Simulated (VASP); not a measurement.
Input of a VASP 6.6.1 run:

INCAR

```
ALGO     = Normal         # electronic algorithm
EDIFF    = 1E-8           # SCF threshold, eV
ENCUT    = 520            # plane-wave cutoff, eV
GGA      = PS             # functional
ISIF     = 2              # what is computed and relaxed
ISMEAR   = -1             # smearing method
LASPH    = T              # aspherical terms in the spheres
LCHARG   = F              # write CHGCAR
LEFG     = T            
LREAL    = F              # projectors in reciprocal space
LWAVE    = F              # write WAVECAR
NBANDS   = 27             # bands
NELM     = 100            # most SCF steps
PREC     = Accurate       # precision mode
SIGMA    = 0.08           # smearing width, eV
```

File KPOINTS:

```
k-points
0
Gamma
  15 15 15
```

POSCAR

```
Bi2Pd
1.0
   -1.7139691545      1.7139691545      6.6188166368
    1.7139691545     -1.7139691545      6.6188166368
    1.7139691545      1.7139691545     -6.6188166368
Bi Pd
2 1
Direct
    0.3630000000      0.3630000000      0.0000000000
    0.6370000000      0.6370000000      0.0000000000
    0.0000000000      0.0000000000      0.0000000000
```

Potentials or basis: VASP PAW PBE potentials, release 64 (Bi_d, Pd).

Command:

```console
$ cat potpaw_PBE.64/Bi_d/POTCAR potpaw_PBE.64/Pd/POTCAR > POTCAR
$ mpirun -np 1 vasp_std > vasp.out
```

Q: Estimate the largest force.

A: 0.414 eV/Å.

Q: Predict the band gap on the k mesh.

A: Zero (bands 20 and 21 overlap by 3.05 eV).

Stress tensor (GPa, compression positive):
```
-5.50  0.00  0.00
 0.00 -5.50  0.00
 0.00  0.00 -5.59
```

Caveat: the cell stands under tension; without QUAD_EFG the Cq values of the log hold for a quadrupole moment of 1 mb, not for the nuclei; the PAW data sets were made with another functional, which shifts forces and pressure a little; spin-orbit coupling is left out, which moves the levels of the heavy elements.

Cost: the VASP run behind this (3 atoms in its input) took 46 min of wall time on one MPI rank of virtual AMD Turin. The host was shared with other jobs.
